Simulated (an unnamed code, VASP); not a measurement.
# One calculation of TiAl2, two programs

```
Ti Al
1.0
     1.95643   -6.03859    0.00000
     1.95643    6.03859    0.00000
     0.00000    0.00000    3.99182
Ti Al
2 4
Cartesian
  1.9564 -1.8899 0.0000
  1.9564 1.8899 0.0000
  0.0000 0.0000 0.0000
  1.9564 -3.9552 1.9959
  1.9564 3.9552 1.9959
  1.9564 0.0000 1.9959
```

Alike in both runs: functional r2SCAN; k mesh 6 × 6 × 6; occupations fermi-dirac, width 0.1 eV; no spin polarisation.

The unnamed code relaxed the structure, and its values are those at the end. VASP's run is a single point on that final structure, the one shown.

```csv
,VASP,unnamed code
version,VASP 6.6.1,unnamed code
potentials or method,"VASP PAW PBE potentials, release 64 (Ti_sv, Al)",PAW plane waves
plane-wave cutoff (eV),520,500
valence electrons in the cell,36,36
```

```tsv
	VASP	unnamed code	unnamed code less VASP
gap on the k mesh at the Fermi level (eV)	none	none	-
pressure (GPa)	0.0	0.0	0.00
```

VASP's potentials were made for PBE, not for r2SCAN. A gap of «none» marks a metal or a gap that the smearing closes. With one functional, cell and mesh, what is left measures potentials, basis and numerics.

Time and hardware:

|  | unnamed code | VASP |
| --- | --- | --- |
| wall time | 49 s | not given |
| run on | 2 threads | 1 core |
| processor | Intel Xeon Platinum 8488C (Sapphire Rapids) | Intel Xeon 6975P-C (Granite Rapids) |
| launch command | `dft run input.yaml --threads 2 --pin off --max-ram 5632MiB --backend cpu --events-out ev --progress --plain --runs-dir out` | `mpirun -np 1 vasp_std > vasp.out` |

Each run was timed once on a shared host, so it is rough. The unnamed code's time covers its whole relaxation, of 7 steps. The unnamed code was a development build. These times show the scale of the cost.
